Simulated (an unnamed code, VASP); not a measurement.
**One calculation of Mg2Ge2N, two programs**

```
Mg Ge N
1.0
     3.64061    0.00000    0.00000
    -1.82031    3.15286    0.00000
     0.00000    0.00000    7.83592
Mg Ge N
2 2 1
Cartesian
  0.0000 0.0000 1.2440
  0.0000 0.0000 6.2092
  0.0000 2.1019 0.2938
  1.8203 1.0510 0.2938
  0.0000 0.0000 3.3955
```

Alike in both runs: task relaxation of cell and atoms; functional PBE; k mesh 6 × 6 × 2; occupations gaussian, width 0.1 eV; no spin polarisation.

|  | VASP | unnamed code |
| --- | --- | --- |
| version | VASP 6.6.1 | unnamed code |
| potentials or method | VASP PAW PBE potentials, release 64 (Mg, Ge_d, N), cutoff 600 eV | scalar-relativistic, plane waves, PAW |
| valence electrons in the cell | 37 | 53 |

|  | VASP | unnamed code | unnamed code less VASP |
| --- | --- | --- | --- |
| gap on the k mesh at the Fermi level, each at its own relaxed structure (eV) | none | none | - |
| relaxed volume (Å³/atom) | 24.82 | 25.01 | +0.192 |
| relaxed cell length with the largest relative difference (Å) | 7.708 | 7.745 | +0.0370 |

A gap of «none» marks a metal or a gap that the smearing closes. VASP's potentials hold 37 valence electrons a cell and the unnamed code's 53, so a difference there can come from the potentials and not from the codes.

The k mesh is coarse, so the values compare programs but aren't converged. Noted on VASP's run: the volume moved by over 15 %.

Time and hardware:

|  | VASP | unnamed code |
| --- | --- | --- |
| wall time | not given | 64 s |
| run on | 1 core | 1 thread |
| processor | Intel Xeon Platinum 8559C (Emerald Rapids) | Intel Xeon at 2.7 GHz |
| launch command | `mpirun -np 1 vasp_std > vasp.out` | `dft run input.yaml --threads 1 --pin off --max-ram 2560MiB --backend cpu --events-out ev --progress --plain --runs-dir out` |

Each time is that of a single run on a host shared with other jobs, which can slow it. The unnamed code's time covers its whole relaxation, of 11 steps. The unnamed code was a development build.
